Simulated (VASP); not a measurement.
# Ni (Fm-3m) in VASP: single point with PBEsol+D4

Aim: the single point of Ni with PBEsol+D4.

Everything below comes from runs of VASP 6.6.1. Logs are shortened: lines on timing, memory, paths and dates and some standing lists are left out, and cuts for length are marked.

## (1) The cell of the first run

The structure is cubic, space group Fm-3m (No. 225). Conventional cell: a = 3.445 Å, b = 3.445 Å, c = 3.445 Å, α = 90.00°, β = 90.00°, γ = 90.00°. Within 3.2 Å of Ni (site symmetry m-3m) lie 12 Ni at 2.44 Å.

## (2) Single point, PBEsol+D4, collinear spin, ferromagnetic start

The input, INCAR:

```
SYSTEM = Ni
ALGO     = Normal         ! electronic algorithm
EDIFF    = 1E-6           ! SCF threshold, eV
ENCUT    = 600            ! plane-wave cutoff, eV
GGA      = PS             ! functional
GGA_COMPAT= .FALSE.      
ISIF     = 2              ! what is computed and relaxed
ISMEAR   = 0              ! smearing method
ISPIN    = 2              ! spin polarisation
IVDW     = 13             ! dispersion correction
LASPH    = .TRUE.         ! aspherical terms in the spheres
LCHARG   = .FALSE.        ! write CHGCAR
LMAXMIX  = 4              ! l up to which the mixer works
LORBIT   = 11             ! projections on sites
LREAL    = .FALSE.        ! projectors in reciprocal space
LWAVE    = .FALSE.        ! write WAVECAR
MAGMOM   = 0.81           ! initial moments
NBANDS   = 15             ! bands
NELM     = 200            ! most SCF steps
PREC     = Accurate       ! precision mode
SIGMA    = 0.1            ! smearing width, eV
```

The input, KPOINTS:

```
k-points
0
G
  20 20 20
  0 0 0
```

The input, POSCAR:

```
Ni
1.0
    0.0000000000      1.7223975125      1.7223975125
    1.7223975125      0.0000000000      1.7223975125
    1.7223975125      1.7223975125      0.0000000000
Ni
1
Direct
    0.0000000000      0.0000000000      0.0000000000
```

Potentials or basis: VASP PAW PBE potentials, release 64 (Ni).

Command:

```sh
$ cat potpaw_PBE.64/Ni/POTCAR > POTCAR
$ mpirun -np 1 vasp_std > vasp.out
```

OUTCAR:

```text
SYSTEM = Ni
   EDIFF = 1E-6
   ENCUT = 600
   GGA = PS
   ISIF = 2
   ISMEAR = 0
   ISPIN = 2
   IVDW = 13
   LASPH = .TRUE.
   LORBIT = 11
   LREAL = .FALSE.
   NELM = 200
   PREC = Accurate

 ion  position               nearest neighbor table
   1  0.000  0.000  0.000-

  LATTYP: Found a face centered cubic cell.
 ALAT       =     3.4447950250

  Lattice vectors:

 A1 = (   0.0000000000,   1.7223975125,   1.7223975125)
 A2 = (   1.7223975125,   0.0000000000,   1.7223975125)
 A3 = (   1.7223975125,   1.7223975125,   0.0000000000)

Analysis of symmetry for initial positions (statically):
=====================================================================
 Subroutine PRICEL returns:
 Original cell was already a primitive cell.

 Routine SETGRP: Setting up the symmetry group for a
 face centered cubic supercell.

 Subroutine GETGRP returns: Found 48 space group operations
 (whereof 48 operations were pure point group operations)
 out of a pool of 48 trial point group operations.

The static configuration has the point symmetry O_h .

Analysis of symmetry for dynamics (positions and initial velocities):
=====================================================================
 Subroutine PRICEL returns:
 Original cell was already a primitive cell.

 Routine SETGRP: Setting up the symmetry group for a
 face centered cubic supercell.

 Subroutine GETGRP returns: Found 48 space group operations
 (whereof 48 operations were pure point group operations)
 out of a pool of 48 trial point group operations.

The dynamic configuration has the point symmetry O_h .

Analysis of structural, dynamic, and magnetic symmetry:
=====================================================================
 Subroutine PRICEL returns:
 Original cell was already a primitive cell.

 Routine SETGRP: Setting up the symmetry group for a
 face centered cubic supercell.

 Subroutine GETGRP returns: Found 48 space group operations
 (whereof 48 operations were pure point group operations)
 out of a pool of 48 trial point group operations.

The overall configuration has the point symmetry O_h .

 Subroutine INISYM returns: Found 48 space group operations
 (whereof 48 operations are pure point group operations),
 and found     1 'primitive' translations

----------------------------------------------------------------------------------------

                                     Primitive cell

  volume of cell :      10.2195

  direct lattice vectors                    reciprocal lattice vectors
     0.000000000  1.722397512  1.722397512    -0.290293034  0.290293034  0.290293034
     1.722397512  0.000000000  1.722397512     0.290293034 -0.290293034  0.290293034
     1.722397512  1.722397512  0.000000000     0.290293034  0.290293034 -0.290293034

  length of vectors
     2.435837922  2.435837922  2.435837922     0.502802284  0.502802284  0.502802284

  position of ions in fractional coordinates (direct lattice)
     0.000000000  0.000000000  0.000000000

  ion indices of the primitive-cell ions
   primitive index   ion index
                 1           1

----------------------------------------------------------------------------------------

 KPOINTS: k-points

Automatic generation of k-mesh.
 Grid dimensions read from file:
 generate k-points for:   20   20   20

 Generating k-lattice:

  Cartesian coordinates                     Fractional coordinates (reciprocal lattice)
    -0.014514652  0.014514652  0.014514652     0.050000000  0.000000000  0.000000000
     0.014514652 -0.014514652  0.014514652     0.000000000  0.050000000  0.000000000
     0.014514652  0.014514652 -0.014514652     0.000000000  0.000000000  0.050000000

  Length of vectors
     0.025140114  0.025140114  0.025140114

  Shift w.r.t. Gamma in fractional coordinates (k-lattice)
     0.000000000  0.000000000  0.000000000

 Subroutine IBZKPT returns following result:
 ===========================================

 Found    256 irreducible k-points:

 Following reciprocal coordinates:
            Coordinates               Weight
  0.000000  0.000000  0.000000      1.000000
  0.050000  0.000000  0.000000      8.000000
  0.100000  0.000000  0.000000      8.000000
  0.150000  0.000000  0.000000      8.000000
  0.200000  0.000000  0.000000      8.000000
  0.250000  0.000000  0.000000      8.000000
[... 16 lines left out ...]
 -0.400000  0.050000  0.000000     24.000000
 -0.350000  0.050000  0.000000     24.000000
 [... further k-points ...]
   k-points           NKPTS =    256   k-points in BZ     NKDIM =    256   number of bands    NBANDS=     15
   number of dos      NEDOS =    301   number of ions     NIONS =      1
   total plane-waves  NPLWV =   8000
   dimension x,y,z NGX =    20 NGY =   20 NGZ =   20
   dimension x,y,z NGXF=    40 NGYF=   40 NGZF=   40
   ions per type =               1
   NGX,Y,Z   is equivalent  to a cutoff of  13.65, 13.65, 13.65 a.u.
   NGXF,Y,Z  is equivalent  to a cutoff of  27.30, 27.30, 27.30 a.u.
 SYSTEM =  Ni
   PREC   = accura    normal or accurate (medium, high low for compatibility)
   ISTART =      0    job   : 0-new  1-cont  2-samecut
   ICHARG =      2    charge: 1-file 2-atom 10-const
   ISPIN  =      2    spin polarized calculation?
   LNONCOLLINEAR =      F non collinear calculations
   LSORBIT =      F    spin-orbit coupling
   LASPH  =      T    aspherical Exc in radial PAW
   ENCUT  =  600.0 eV  44.10 Ry    6.64 a.u.   4.86  4.86  4.86*2*pi/ulx,y,z
   NELM   =    200;   NELMIN=  2; NELMDL= -5     # of ELM steps
   EDIFF  = 0.1E-05   stopping-criterion for ELM
   LREAL  =      F    real-space projection
   EDIFFG = 0.1E-04   stopping-criterion for IOM
   NSW    =      0    number of steps for IOM
   IBRION =     -1    ionic relax: 0-MD 1-quasi-New 2-CG
   NFREE  =      0    steps in history (QN), initial steepest desc. (CG)
   ISIF   =      2    stress and relaxation
   ISYM   =      2    0-nonsym 1-usesym 2-fastsym
   POTIM  = 0.5000    time-step for ionic-motion
   TEBEG  =    0.0;   TEEND  =   0.0 temperature during run
   PSTRESS=    0.0 pullay stress
   NELECT =      10.0000    total number of electrons
   NUPDOWN=      -1.0000    fix difference up-down
   EMIN   =  10.00;   EMAX   =-10.00  energy-range for DOS
   EFERMI =   0.00;   METHOD = LEGACY
   ISMEAR =     0;   SIGMA  =   0.10  broadening in eV -4-tet -1-fermi 0-gaus
   EFERMI_NEDOS =   21; number of points for ismear=-14 and -15
   IALGO  =     38    algorithm
   IMIX   =      4    mixing-type and parameters
     AMIX     =   0.40;   BMIX     =  1.00
     AMIX_MAG =   1.60;   BMIX_MAG =  1.00
  volume/ion in A,a.u.               =      10.22        68.96
  Fermi-wavevector in a.u.,A,eV,Ry     =   1.625292  3.071357 35.940805  2.641575
  Thomas-Fermi vector in A             =   2.718439
   LORBIT       =     11    0 simple, 1 ext, 2 COOP (PROOUT), +10 PAW based schemes
   GGA     = PS    functional components
   LHFCALC =     F    Hartree Fock is set to
   AEXX    =    0.0000 exact exchange contribution
   IVDW    =    13    specifies the selected vdW correction
   LEPSILON=     F    determine dielectric tensor
   LRPA    =     F    only Hartree local field effects (RPA)
 spin polarized calculation
 Gauss-broadening in eV      SIGMA  =   0.10
  energy-cutoff  :      600.00
  volume of cell :       10.22
 maximum number of plane-waves:       360
   NGX =  9   NGY =  9   NGZ =  9

 number of electron      10.0000000 magnetization       0.8100000

 number of electron       9.9999992 magnetization       0.6202933

 Free energy of the ion-electron system (eV)
  ---------------------------------------------------
  ext. energy  EPLUGINS =         0.00000000
  ---------------------------------------------------
  free energy    TOTEN  =        -6.13791430 eV

  energy without entropy =       -6.12960528  energy(sigma->0) =       -6.13375979

 E-fermi :  10.1016     XC(G=0): -13.8114

 val. band max:       10.0998629150   @ k =  -0.4000   0.2500   0.0000
 cond. band min:      10.1019613739   @ k =   0.4000   0.0000   0.0000
 fundamental gap:      0.0020984589
 Fermi energy:        10.1016473330

 spin component 1

 k-point     1 :       0.0000    0.0000    0.0000
  band No.  band energies     occupation
      1       0.5954      1.00000
      2       7.5092      1.00000
      3       7.5092      1.00000
      4       7.5092      1.00000
      5       8.7870      1.00000
      6       8.7870      1.00000
      7      34.3281      0.00000
      8      38.6614      0.00000
      9      38.6614      0.00000
     10      38.6614      0.00000
     11      41.8044      0.00000
     12      41.8044      0.00000
     13      41.8044      0.00000
     14      44.6709      0.00000
     15      51.6688      0.00000
[... 397 lines left out ...]
 k-point    24 :      -0.3500    0.0500    0.0000
  band No.  band energies     occupation
      1       4.5512      1.00000
      2       7.5900      1.00000
      3       7.6500      1.00000
      4       7.7467      1.00000
      5       9.1649      1.00000
      6       9.5412      1.00000
      7      19.7247      0.00000
      8      32.4362      0.00000
      9      35.0016      0.00000
     10      37.1386      0.00000
     11      39.0014      0.00000
     12      40.9201      0.00000
     13      45.4436      0.00000
     14      52.3620      0.00000
     15      53.5797      0.00000

 [... further k-points ...]

 spin component 2

 k-point     1 :       0.0000    0.0000    0.0000
  band No.  band energies     occupation
      1       0.5884      1.00000
      2       8.2249      1.00000
      3       8.2249      1.00000
      4       8.2249      1.00000
      5       9.3943      1.00000
      6       9.3943      1.00000
      7      34.2244      0.00000
      8      38.6598      0.00000
      9      38.6598      0.00000
     10      38.6598      0.00000
     11      41.9308      0.00000
     12      41.9308      0.00000
     13      41.9308      0.00000
     14      44.5860      0.00000
     15      51.8785      0.00000
[... 397 lines left out ...]
 k-point    24 :      -0.3500    0.0500    0.0000
  band No.  band energies     occupation
      1       4.7777      1.00000
      2       8.0952      1.00000
      3       8.2240      1.00000
      4       8.2757      1.00000
      5       9.8813      0.99908
      6      10.2265      0.03878
      7      19.9864      0.00000
      8      32.4246      0.00000
      9      35.0404      0.00000
     10      37.2511      0.00000
     11      39.0669      0.00000
     12      40.9716      0.00000
     13      45.5393      0.00000
     14      52.4572      0.00000
     15      54.0667      0.00000

 [... further k-points ...]

------------------------ aborting loop because EDIFF is reached ----------------------------------------

  DFT-D4 for vdW energy calculation

  Edisp (eV):   -0.27720

  FORCE on cell =-STRESS in cart. coord.  units (eV):
  Direction    XX          YY          ZZ          XY          YZ          ZX
  --------------------------------------------------------------------------------------
  -------------------------------------------------------------------------------------
  Total      -0.02174    -0.02174    -0.02174     0.00000     0.00000    -0.00000
  in kB      -3.40905    -3.40905    -3.40905     0.00000     0.00000    -0.00000
  external pressure =       -3.41 kB  Pullay stress =        0.00 kB

 VOLUME and BASIS-vectors are now :
 -----------------------------------------------------------------------------
  energy-cutoff  :      600.00
  volume of cell :       10.22
      direct lattice vectors                 reciprocal lattice vectors
     0.000000000  1.722397512  1.722397512    -0.290293034  0.290293034  0.290293034
     1.722397512  0.000000000  1.722397512     0.290293034 -0.290293034  0.290293034
     1.722397512  1.722397512  0.000000000     0.290293034  0.290293034 -0.290293034

 POSITION                                       TOTAL-FORCE (eV/Angst)
 -----------------------------------------------------------------------------------
      0.00000      0.00000      0.00000        -0.000000      0.000000      0.000000
 -----------------------------------------------------------------------------------
    total drift:                                0.000000      0.000000      0.000000

  FREE ENERGIE OF THE ION-ELECTRON SYSTEM (eV)
  ---------------------------------------------------
  free  energy   TOTEN  =        -6.4151148214 eV

  energy  without entropy=       -6.4068058084  energy(sigma->0) =       -6.41096031

 total charge

# of ion       s       p       d       tot
------------------------------------------
    1        0.529   0.562   8.342   9.433

 magnetization (x)

# of ion       s       p       d       tot
------------------------------------------
    1       -0.006  -0.024   0.655   0.625
```

Run time: 72 s. Hardware: 1 thread of Intel Xeon 8481C, shared host; peak memory 0.19 GiB.

Results:

- Free energy: -6.4151 eV
- Pressure: -0.3 GPa
- Net moment: 0.62 μB per cell
- Site moments: Ni +0.62 μB
- Valence electrons inside the program's atomic spheres: Ni 9.43
- Dispersion energy per atom: -0.277 eV

Caveat: the PAW data sets were made with another functional, which shifts forces and pressure a little.
